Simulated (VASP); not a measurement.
# I (I4_1/amd) in VASP: relaxation of cell and atoms with LDA

Aim: the relaxation of cell and atoms of I with LDA.

Everything below comes from runs of VASP 6.6.1. Logs are shortened: lines on timing, memory, paths and dates and some standing lists are left out, and cuts for length are marked.

## (1) The cell of the first run

The structure is tetragonal, space group I4_1/amd (No. 141). Conventional cell: a = 4.967 Å, b = 4.967 Å, c = 2.628 Å, α = 90.00°, β = 90.00°, γ = 90.00°. I (site symmetry -4m2) has 10 I at 2.57 to 3.17 Å within 3.4 Å.

## (2) Relaxation of cell and atoms, LDA, target pressure 150 GPa, at which the enthalpy is minimised

The input, INCAR:

```
ALGO     = Normal         # electronic algorithm
EDIFF    = 1E-6           # SCF threshold, eV
EDIFFG   = -0.005         # ionic threshold
ENCUT    = 600            # plane-wave cutoff, eV
GGA      = CA             # functional
IBRION   = 2              # ionic algorithm
ISIF     = 3              # what is computed and relaxed
ISMEAR   = -1             # smearing method
LASPH    = True           # aspherical terms in the spheres
LCHARG   = False          # write CHGCAR
LREAL    = False          # projectors in reciprocal space
LWAVE    = False          # write WAVECAR
NELM     = 60             # most SCF steps
NSW      = 32             # ionic steps
PREC     = Accurate       # precision mode
PSTRESS  = 1500.0       
SIGMA    = 0.05           # smearing width, eV
```

The input, KPOINTS:

```
k-points
0
Gamma
  16 16 16
```

The input, POSCAR:

```
I
1.0
   -2.4835587805      2.4835587805      1.3138901639
    2.4835587805     -2.4835587805      1.3138901639
    2.4835587805      2.4835587805     -1.3138901639
I
2
Direct
   -0.3750000000     -0.1250000000     -0.2500000000
    0.3750000000      0.1250000000      0.2500000000
```

Potentials or basis: VASP PAW LDA potentials, release 64 (I).

The run is started by

```sh
$ cat potpaw_LDA.64/I/POTCAR > POTCAR
$ mpirun -np 1 vasp_std > vasp.out
```

OUTCAR:

```text
EDIFF = 1E-6
   EDIFFG = -0.005
   ENCUT = 600
   GGA = CA
   IBRION = 2
   ISIF = 3
   ISMEAR = -1
   LASPH = True
   LREAL = False
   NELM = 60
   NSW = 32
   PREC = Accurate
   PSTRESS = 1500.0

 ion  position               nearest neighbor table
   1  0.625  0.875  0.750-   2 2.57   2 2.57   2 2.57   2 2.57   2 3.17   2 3.17   2 3.17   2 3.17

   2  0.375  0.125  0.250-   1 2.57   1 2.57   1 2.57   1 2.57   1 3.17   1 3.17   1 3.17   1 3.17

  LATTYP: Found a body centered tetragonal cell.
 ALAT       =     4.9671175610
 C/A-ratio  =     0.5290352595

  Lattice vectors:

 A1 = (  -2.4835587805,   2.4835587805,   1.3138901639)
 A2 = (   2.4835587805,  -2.4835587805,   1.3138901639)
 A3 = (   2.4835587805,   2.4835587805,  -1.3138901639)

Analysis of symmetry for initial positions (statically):
=====================================================================
 Subroutine PRICEL returns:
 Original cell was already a primitive cell.

 Routine SETGRP: Setting up the symmetry group for a
 body centered tetragonal supercell.

 Subroutine GETGRP returns: Found 16 space group operations
 (whereof  4 operations were pure point group operations)
 out of a pool of 16 trial point group operations.

The static configuration has the point symmetry C_2h.
 The point group associated with its full space group is D_4h.

Analysis of symmetry for dynamics (positions and initial velocities):
=====================================================================
 Subroutine PRICEL returns:
 Original cell was already a primitive cell.

 Routine SETGRP: Setting up the symmetry group for a
 body centered tetragonal supercell.

 Subroutine GETGRP returns: Found 16 space group operations
 (whereof  4 operations were pure point group operations)
 out of a pool of 16 trial point group operations.

The dynamic configuration has the point symmetry C_2h.
 The point group associated with its full space group is D_4h.

 Subroutine INISYM returns: Found 16 space group operations
 (whereof  4 operations are pure point group operations),
 and found     1 'primitive' translations

----------------------------------------------------------------------------------------

                                     Primitive cell

  volume of cell :      32.4166

  direct lattice vectors                    reciprocal lattice vectors
    -2.483558781  2.483558781  1.313890164     0.000000000  0.201324005  0.380549314
     2.483558781 -2.483558781  1.313890164     0.201324005  0.000000000  0.380549314
     2.483558781  2.483558781 -1.313890164     0.201324005  0.201324005  0.000000000

  length of vectors
     3.749991439  3.749991439  3.749991439     0.430521933  0.430521933  0.284715138

  position of ions in fractional coordinates (direct lattice)
     0.625000000  0.875000000  0.750000000
     0.375000000  0.125000000  0.250000000

  ion indices of the primitive-cell ions
   primitive index   ion index
                 1           1
                 2           2

----------------------------------------------------------------------------------------

 KPOINTS: k-points

Automatic generation of k-mesh.
 Grid dimensions read from file:
 generate k-points for:   16   16   16

 Generating k-lattice:

  Cartesian coordinates                     Fractional coordinates (reciprocal lattice)
     0.000000000  0.012582750  0.023784332     0.062500000 -0.000000000  0.000000000
     0.012582750  0.000000000  0.023784332    -0.000000000  0.062500000  0.000000000
     0.012582750  0.012582750  0.000000000     0.000000000  0.000000000  0.062500000

  Length of vectors
     0.026907621  0.026907621  0.017794696

  Shift w.r.t. Gamma in fractional coordinates (k-lattice)
     0.000000000  0.000000000  0.000000000

 Subroutine IBZKPT returns following result:
 ===========================================

 Found    349 irreducible k-points:

 Following reciprocal coordinates:
            Coordinates               Weight
  0.000000  0.000000  0.000000      1.000000
  0.062500  0.000000  0.000000      8.000000
  0.125000  0.000000  0.000000      8.000000
  0.187500  0.000000 -0.000000      8.000000
  0.250000  0.000000  0.000000      8.000000
  0.312500  0.000000 -0.000000      8.000000
[... 16 lines left out ...]
 -0.125000  0.062500  0.000000     16.000000
 -0.062500  0.062500  0.000000      4.000000
 [... further k-points ...]
   k-points           NKPTS =    349   k-points in BZ     NKDIM =    349   number of bands    NBANDS=     11
   number of dos      NEDOS =    301   number of ions     NIONS =      2
   total plane-waves  NPLWV =  27000
   dimension x,y,z NGX =    30 NGY =   30 NGZ =   30
   dimension x,y,z NGXF=    60 NGYF=   60 NGZF=   60
   ions per type =               2
   NGX,Y,Z   is equivalent  to a cutoff of  13.30, 13.30, 13.30 a.u.
   NGXF,Y,Z  is equivalent  to a cutoff of  26.60, 26.60, 26.60 a.u.
 SYSTEM =  unknown system
   PREC   = accura    normal or accurate (medium, high low for compatibility)
   ISTART =      0    job   : 0-new  1-cont  2-samecut
   ICHARG =      2    charge: 1-file 2-atom 10-const
   ISPIN  =      1    spin polarized calculation?
   LNONCOLLINEAR =      F non collinear calculations
   LSORBIT =      F    spin-orbit coupling
   LASPH  =      T    aspherical Exc in radial PAW
   ENCUT  =  600.0 eV  44.10 Ry    6.64 a.u.   7.49  7.49  7.49*2*pi/ulx,y,z
   NELM   =     60;   NELMIN=  2; NELMDL= -5     # of ELM steps
   EDIFF  = 0.1E-05   stopping-criterion for ELM
   LREAL  =      F    real-space projection
   EDIFFG = -.5E-02   stopping-criterion for IOM
   NSW    =     32    number of steps for IOM
   IBRION =      2    ionic relax: 0-MD 1-quasi-New 2-CG
   NFREE  =      1    steps in history (QN), initial steepest desc. (CG)
   ISIF   =      3    stress and relaxation
   ISYM   =      2    0-nonsym 1-usesym 2-fastsym
   POTIM  = 0.5000    time-step for ionic-motion
   TEBEG  =    0.0;   TEEND  =   0.0 temperature during run
   PSTRESS= 1500.0 pullay stress
   NELECT =      14.0000    total number of electrons
   NUPDOWN=      -1.0000    fix difference up-down
   EMIN   =  10.00;   EMAX   =-10.00  energy-range for DOS
   EFERMI =   0.00;   METHOD = LEGACY
   ISMEAR =    -1;   SIGMA  =   0.05  broadening in eV -4-tet -1-fermi 0-gaus
   EFERMI_NEDOS =   21; number of points for ismear=-14 and -15
   IALGO  =     38    algorithm
   IMIX   =      4    mixing-type and parameters
     AMIX     =   0.40;   BMIX     =  1.00
     AMIX_MAG =   1.60;   BMIX_MAG =  1.00
  volume/ion in A,a.u.               =      16.21       109.38
  Fermi-wavevector in a.u.,A,eV,Ry     =   1.237452  2.338444 20.834415  1.531286
  Thomas-Fermi vector in A             =   2.372018
   LORBIT       =      0    0 simple, 1 ext, 2 COOP (PROOUT), +10 PAW based schemes
   GGA     = CA    functional components
   LHFCALC =     F    Hartree Fock is set to
   AEXX    =    0.0000 exact exchange contribution
   IVDW    =     0    specifies the selected vdW correction
   LEPSILON=     F    determine dielectric tensor
   LRPA    =     F    only Hartree local field effects (RPA)
 conjugate gradient relaxation of ions
 non-spin polarized calculation
  energy-cutoff  :      600.00
  volume of cell :       32.42
 maximum number of plane-waves:      1113
 NGX is ok and might be reduce to    30

--------------------------------------- Ionic step        1  -------------------------------------------

 number of electron      13.9999998 magnetization

 Free energy of the ion-electron system (eV)
  ---------------------------------------------------
  ext. energy  EPLUGINS =         0.00000000
  ---------------------------------------------------
  free energy    TOTEN  =         5.71186444 eV

  energy without entropy =        5.71808531  energy(sigma->0) =        5.71497488

------------------------ aborting loop because EDIFF is reached ----------------------------------------

  FORCE on cell =-STRESS in cart. coord.  units (eV):
  Direction    XX          YY          ZZ          XY          YZ          ZX
  --------------------------------------------------------------------------------------
  -------------------------------------------------------------------------------------
  Total       30.4611574     30.4611574     30.4894236      0.0000000     -0.0000000     -0.0000000
  in kB     1505.5287176   1505.5287176   1506.9257614      0.0000000     -0.0000000     -0.0000000
  external PRESSURE =       5.9943989 kB  Pullay stress =    1500.0000000 kB

 VOLUME and BASIS-vectors are now :
 -----------------------------------------------------------------------------
  energy-cutoff  :      600.00
  volume of cell :       32.42
      direct lattice vectors                 reciprocal lattice vectors
    -2.483558781  2.483558781  1.313890164     0.000000000  0.201324005  0.380549314
     2.483558781 -2.483558781  1.313890164     0.201324005  0.000000000  0.380549314
     2.483558781  2.483558781 -1.313890164     0.201324005  0.201324005  0.000000000
[... 46 lines left out ...]
  FREE ENERGIE OF THE ION-ELECTRON SYSTEM (eV)
  ---------------------------------------------------
  free  energy   TOTEN  =         5.4478252004 eV

  energy  without entropy=        5.4541682148  energy(sigma->0) =        5.45099671

  enthalpy is  TOTEN    =        36.0642592182 eV   P V=       30.6164340178

--------------------------------------- Ionic step        3  -------------------------------------------

 number of electron      13.9999998 magnetization

 Free energy of the ion-electron system (eV)
  ---------------------------------------------------
  ext. energy  EPLUGINS =         0.00000000
  ---------------------------------------------------
  free energy    TOTEN  =         5.67749100 eV

  energy without entropy =        5.68372101  energy(sigma->0) =        5.68060601

 E-fermi :  18.8854     XC(G=0): -12.8890

 val. band max:       18.8838105436   @ k =   0.5000   0.2500  -0.0000
 cond. band min:      18.9054746063   @ k =  -0.1875   0.5000   0.1250
 fundamental gap:      0.0216640627
 Fermi energy:        18.8854136447

 k-point     1 :       0.0000    0.0000    0.0000
  band No.  band energies     occupation
      1      -3.8256      2.00000
      2       5.9999      2.00000
      3       8.7796      2.00000
      4       8.7796      2.00000
      5      16.6463      2.00000
      6      19.8520      0.00000
      7      19.8520      0.00000
      8      21.3264      0.00000
      9      21.7203      0.00000
     10      24.7897      0.00000
     11      25.8154      0.00000

 k-point     2 :       0.0625    0.0000    0.0000
  band No.  band energies     occupation
      1      -3.7140      2.00000
      2       5.8786      2.00000
      3       8.8025      2.00000
      4       9.1118      2.00000
      5      16.8147      2.00000
      6      19.4159      0.00005
      7      19.8910      0.00000
      8      20.5844      0.00000
      9      20.6843      0.00000
     10      24.7536      0.00000
     11      26.1533      0.00000
[... 295 lines left out ...]
 k-point    24 :      -0.0625    0.0625    0.0000
  band No.  band energies     occupation
      1      -3.7777      2.00000
      2       5.6109      2.00000
      3       8.8350      2.00000
      4       9.1016      2.00000
      5      16.8416      2.00000
      6      19.3461      0.00020
      7      19.6098      0.00000
      8      21.5021      0.00000
      9      21.6617      0.00000
     10      25.0687      0.00000
     11      25.8851      0.00000

 [... further k-points ...]

------------------------ aborting loop because EDIFF is reached ----------------------------------------

  FORCE on cell =-STRESS in cart. coord.  units (eV):
  Direction    XX          YY          ZZ          XY          YZ          ZX
  --------------------------------------------------------------------------------------
  -------------------------------------------------------------------------------------
  Total       30.3818808     30.3818808     30.3900969     -0.0000000      0.0000000      0.0000000
  in kB     1499.9151398   1499.9151398   1500.3207579     -0.0000000      0.0000000      0.0000000
  external PRESSURE =       0.0503459 kB  Pullay stress =    1500.0000000 kB

 VOLUME and BASIS-vectors are now :
 -----------------------------------------------------------------------------
  energy-cutoff  :      600.00
  volume of cell :       32.45
      direct lattice vectors                 reciprocal lattice vectors
    -2.484421494  2.484421494  1.314461898     0.000000000  0.201254095  0.380383791
     2.484421494 -2.484421494  1.314461898     0.201254095  0.000000000  0.380383791
     2.484421494  2.484421494 -1.314461898     0.201254095  0.201254095  0.000000000

 POSITION                                       TOTAL-FORCE (eV/Angst)
 -----------------------------------------------------------------------------------
      2.48442      1.24221      0.98585         0.000000     -0.000000      0.000000
      0.00000      1.24221      0.32862        -0.000000      0.000000     -0.000000
 -----------------------------------------------------------------------------------
    total drift:                                0.000000     -0.000000      0.000000

  FREE ENERGIE OF THE ION-ELECTRON SYSTEM (eV)
  ---------------------------------------------------
  free  energy   TOTEN  =         5.6774910026 eV

  energy  without entropy=        5.6837210096  energy(sigma->0) =        5.68060601

  enthalpy is  TOTEN    =        36.0610907031 eV   P V=       30.3835997004

 reached required accuracy - stopping structural energy minimisation
```

It took 5.5 min on 1 thread of Intel Xeon 8481C, shared host; peak memory 0.27 GiB.

Results:

```yaml
Free_energy: 5.6775 eV
Relaxed_volume: 16.23 Å³/atom
Relaxed_cell: a = 3.751 Å, b = 3.751 Å, c = 3.751 Å, α = 97.05°, β = 97.05°, γ = 138.98°
Space_group_after_relaxing_to_0.1_Å: I4_1/amd (No. 141)
Energy_change_on_relaxing_the_run_minimises_the_enthalpy: -17.2 meV/atom
Ionic_steps: 3
Pressure_after_relaxing: 150.0 GPa
Band_gap_on_the_k_mesh: zero (bands 7 and 8 overlap by 8.81 eV)
```

The path:
```
step  energy change (eV)  largest force (eV/Å)  pressure (GPa)  volume (Å³)
   1              0.0000                0.0000          150.60        32.42
   2             -0.2640                0.0000          145.97        32.70
   3             -0.0344                0.0000          150.01        32.45
```

Final structure:
```xyz
2
Lattice="-2.4844 2.4844 1.3145 2.4844 -2.4844 1.3145 2.4844 2.4844 -1.3145" Properties=species:S:1:pos:R:3 pbc="T T T"
I     2.4844    1.2422    0.9858
I     0.0000    1.2422    0.3286
```

Levels at points of the mesh, in eV from the Fermi level:
```csv
k point,band 5,band 6,band 7,band 8,band 9,band 10
"(0.00, 0.00, 0.00)",-2.24,0.97,0.97,2.44,2.83,5.90
"(0.50, 0.00, 0.00)",-8.66,-3.40,-3.29,-0.93,2.93,5.98
"(0.50, 0.50, 0.00)",-5.03,-5.03,1.75,1.75,6.52,6.52
"(0.50, 0.50, 0.50)",0.54,0.54,4.98,4.98,10.08,10.09
```

Caveat: the cell is relaxed towards a set pressure, so the run minimises the enthalpy, not the energy; spin-orbit coupling is left out, which moves the levels of the heavy elements.

The gap in the log of VASP goes by the Fermi energy; the results here count the filled bands.